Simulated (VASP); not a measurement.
A run of VASP 6.6.1 is set up as follows.

File INCAR:

```
SYSTEM = Si30Ge
PREC     = Accurate       ! precision mode
ENCUT    = 410            ! plane-wave cutoff, eV
EDIFF    = 1E-6           ! SCF threshold, eV
ISMEAR   = -1             ! smearing method
SIGMA    = 0.01           ! smearing width, eV
LREAL    = Auto         
LASPH    = .TRUE.         ! aspherical terms in the spheres
NELM     = 120            ! most SCF steps
ALGO     = Normal         ! electronic algorithm
ISIF     = 2              ! what is computed and relaxed
LWAVE    = .FALSE.        ! write WAVECAR
LCHARG   = .FALSE.        ! write CHGCAR
GGA      = PE             ! functional
NBANDS   = 88             ! bands
GGA_COMPAT= .FALSE.
```

File KPOINTS:

```
Automatic mesh
0
G
  1 1 1
  0 0 0
```

Contents of POSCAR:

```
Si30Ge
1.0
   -5.4697269700      5.4697269700      5.4697269700
    5.4697269700     -5.4697269700      5.4697269700
    5.4697269700      5.4697269700     -5.4697269700
Si Ge
30 1
Direct
    0.0002551316     -0.0000774262      0.2517564419
    0.0001031130      0.2507665387      0.0009992272
    0.0033800590      0.4996410269      0.7494640999
    0.0034811610      0.7480032408      0.5008462973
    0.2425297473     -0.0011638607     -0.0005101717
    0.2483159594      0.2485420218      0.7480845977
    0.2485816947      0.7477643806      0.2497546966
    0.4997594971     -0.0013600313      0.7514033191
    0.4971594588      0.2591111966      0.5008577238
    0.4966098884      0.4996141517      0.2602156392
    0.4995030858      0.7505732046     -0.0009163163
    0.7430848052      0.0002051291      0.4999264159
    0.7549973742      0.2512223202      0.2524305157
    0.7430614951      0.4992748294      0.0019698424
    0.7375802343      0.7398328147      0.7410739187
   -0.0054216600     -0.0038660979      0.5000431493
    0.0024456431      0.2452791533      0.2464261941
   -0.0054713883      0.4993449426     -0.0021343844
   -0.0094599786      0.7408850610      0.7421420708
    0.2499269173      0.0040628171      0.2553901699
    0.2496048720      0.2546010994      0.0044919975
    0.2563241287      0.4996223788      0.7543162616
    0.2566673817      0.7534697843      0.5007557992
    0.4980936005      0.0030340637      0.0037192898
    0.4947117132      0.2488168984      0.7457649207
    0.4943677289      0.7444365180      0.2491787995
    0.7452621534     -0.0052072983      0.7504637841
    0.7493183887      0.2584031173      0.5009346015
    0.7490561270      0.4996756721      0.2598083977
    0.7452506354      0.7496312014     -0.0039256987
    0.3284555170      0.4991753729      0.4994580196
```

Potentials or basis: VASP PAW PBE potentials, release 64 (Si, Ge_d).

The run is started by

```console
$ cat potpaw_PBE.64/Si/POTCAR potpaw_PBE.64/Ge_d/POTCAR > POTCAR
$ mpirun -np 1 vasp_gam > vasp.out
```

Task: Predict the largest force.

Result: 0.214 eV/Å.

Task: Predict the pressure.

Result: -1.3 GPa.

Forces on the atoms (eV/Å):
```
Si   0.012  0.011  0.005
Si   0.011  0.003  0.009
Si   0.013  0.011 -0.013
Si   0.008 -0.016  0.012
Si   0.015 -0.007 -0.010
Si   0.001  0.007 -0.001
Si  -0.006 -0.004  0.002
Si   0.001  0.006  0.000
Si  -0.016  0.011 -0.002
Si  -0.016 -0.004  0.016
Si   0.000  0.006 -0.004
Si   0.007 -0.008 -0.013
Si  -0.012 -0.012 -0.005
Si   0.003 -0.020 -0.005
Si   0.004  0.007  0.013
Si   0.005 -0.004 -0.009
Si  -0.070 -0.017 -0.008
Si   0.000 -0.010  0.000
Si  -0.050  0.008  0.012
Si   0.016  0.032  0.002
Si   0.015  0.007  0.029
Si  -0.001  0.059  0.000
Si   0.004 -0.012  0.064
Si   0.004 -0.004 -0.006
Si  -0.030 -0.017  0.007
Si  -0.027  0.012 -0.020
Si  -0.001  0.034 -0.023
Si  -0.011  0.003  0.045
Si  -0.005  0.049  0.000
Si  -0.003 -0.020  0.034
Ge   0.128 -0.112 -0.130
```

Caveat: the k points lie up to 0.81 Å⁻¹ apart, too coarse for converged energies, forces and pressures.

The PBE single point behind this (31 atoms in its input) took 60 s on one MPI rank of Intel Xeon 8481C. The host was shared with other jobs.
